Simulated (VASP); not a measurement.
Write the native input for VASP 6.6.1 that does the following.

* Task: single point
* Functional: r2SCAN
* Dispersion: D3(BJ)
* Potentials or basis: VASP PAW PBE potentials, release 64 (O, H, C, N)
* Cutoff: 520 eV
* k mesh: 1 × 1 × 1
* Occupations: fermi-dirac, width 0.02 eV
* Spin: no spin polarisation
* Dipole correction: no
* Further INCAR settings: LREAL = Auto; ALGO = Normal; EDIFF = 1e-07; NBANDS = 72

The system is H23C2NO10.

```xyz
36
Lattice="7.2874 0.0000 0.0000 0.0000 7.2874 0.0000 0.0000 0.0000 7.2874" Properties=species:S:1:pos:R:3 pbc="T T T"
O     0.2044    0.5884    6.0332
O     4.3656    1.6103   -0.2410
O     3.3318    1.4021    2.2810
O     0.7897    5.1395    6.0241
O     4.9282    0.5786    4.7093
O     0.9433    2.2604    0.9980
O     2.7846    3.9022    7.3892
O     6.4417    3.5839    4.5804
O     6.6856    5.2832    0.8521
O     5.6152    3.0577    1.9154
H     0.1381    1.3199    6.6524
H    -0.4913    0.7069    5.3512
H     5.2551    1.8181   -0.0017
H     4.4874    1.2035   -1.1437
H     2.4574    1.6592    2.4956
H     3.2640    1.2861    1.3009
H     0.8030    5.9714    5.5520
H     0.3872    4.4570    5.4039
H     4.3401    1.0889    4.1324
H     4.8173   -0.3544    4.4816
H     0.3361    2.6772    1.6280
H     1.4786    2.9605    0.5849
H     2.5574    4.4825    6.6138
H     3.1772    3.1395    6.9425
H     6.2501    3.2874    3.6658
H     5.6082    3.9955    4.8265
H     7.3264    5.4194    0.1052
H     6.1625    6.1146    0.8347
H     5.4842    3.9564    1.6582
H     4.8093    2.5753    1.6863
H     1.6797    6.5035    2.6395
H     2.2499    5.0822    1.8462
H     1.0018    4.9477    3.0049
C     1.9077    5.4887    2.8023
C     3.0459    5.1664    3.6157
N     3.9277    5.1745    4.3393
```

The input as run:

POSCAR

```
H23C2NO10
1.0
    7.2873620000      0.0000000000      0.0000000000
    0.0000000000      7.2873620000      0.0000000000
    0.0000000000      0.0000000000      7.2873620000
O H C N
10 23 2 1
Direct
    0.0280485586      0.0807425238      0.8278990395
    0.5990645174      0.2209715944     -0.0330709521
    0.4572024829      0.1924015851      0.3130076425
    0.1083656884      0.7052620688      0.8266503023
    0.6762666655      0.0793977299      0.6462283608
    0.1294432745      0.3101808309      0.1369494201
    0.3821135824      0.5354749771      1.0139746043
    0.8839549895      0.4917966200      0.6285402043
    0.9174238908      0.7249811386      0.1169284578
    0.7705394627      0.4195894207      0.2628385965
    0.0189506161      0.1811217832      0.9128680584
   -0.0674180863      0.0970035522      0.7343123616
    0.7211251479      0.2494867141     -0.0002332806
    0.6157783846      0.1651489249     -0.1569429377
    0.3372139328      0.2276818415      0.3424558846
    0.4478987046      0.1764836164      0.1785145297
    0.1101907659      0.8194186044      0.7618669143
    0.0531330816      0.6116067790      0.7415440594
    0.5955653088      0.1494230697      0.5670639115
    0.6610485386     -0.0486321388      0.6149824861
    0.0461209420      0.3673757390      0.2234004568
    0.2028992110      0.4062512607      0.0802622403
    0.3509363196      0.6151059876      0.9075712171
    0.4359876729      0.4308143331      0.9526767025
    0.8576628964      0.4511097431      0.5030352547
    0.7695788956      0.5482779640      0.6623109981
    1.0053569454      0.7436710294      0.0144359509
    0.8456420856      0.8390690623      0.1145407625
    0.7525631360      0.5429125107      0.2275446177
    0.6599507476      0.3533926269      0.2314006083
    0.2304949308      0.8924354245      0.3622023992
    0.3087399803      0.6973991411      0.2533427048
    0.1374708708      0.6789425309      0.4123440005
    0.2617819727      0.7531806434      0.3845424449
    0.4179701791      0.7089533908      0.4961603390
    0.5389741857      0.7100649041      0.5954555297
```

INCAR.step1

```
PREC = Accurate
ENCUT = 520
ISMEAR = -1
SIGMA = 0.02
LREAL = Auto
LASPH = T
NELM = 80
NBANDS = 72
GGA = PE
ALGO = Normal
EDIFF = 1E-4
LWAVE = T
LCHARG = F
```

INCAR.step2

```
PREC = Accurate
ENCUT = 520
EDIFF = 1E-7
ISMEAR = -1
SIGMA = 0.02
LREAL = Auto
LASPH = T
NELM = 80
ALGO = Normal
ISIF = 2
LWAVE = F
LCHARG = F
METAGGA = R2SCAN
LMIXTAU = T
IVDW = 12
VDW_S6 = 1.0
VDW_S8 = 0.78981345
VDW_A1 = 0.49484001
VDW_A2 = 5.73083694
NBANDS = 72
ISTART = 1
```

KPOINTS

```
regular mesh
0
Gamma
  1 1 1
```

Potentials or basis: VASP PAW PBE potentials, release 64 (O, H, C, N).

Command:

```console
$ cat potpaw_PBE.64/O/POTCAR potpaw_PBE.64/H/POTCAR potpaw_PBE.64/C/POTCAR potpaw_PBE.64/N/POTCAR > POTCAR
$ cp INCAR.step1 INCAR
$ mpirun -np 1 vasp_gam > vasp.out
$ cp INCAR.step2 INCAR
$ mpirun -np 1 vasp_gam > vasp.out
```

Results of the run:

The pressure is 1.2 GPa and the largest force is 3.001 eV/Å. The band gap on the k mesh is 5.10 eV and the dispersion energy per atom is -0.017 eV.

Caveat: the k points lie up to 0.86 Å⁻¹ apart; the PAW data sets were made with another functional, which shifts forces and pressure a little.

Run time: 3.7 min on 1 thread of Intel(R) Xeon(R) Platinum 8275CL CPU @ 3.00GHz (Skylake/Cascade Lake), on a shared host, peak memory 0.44 GiB.
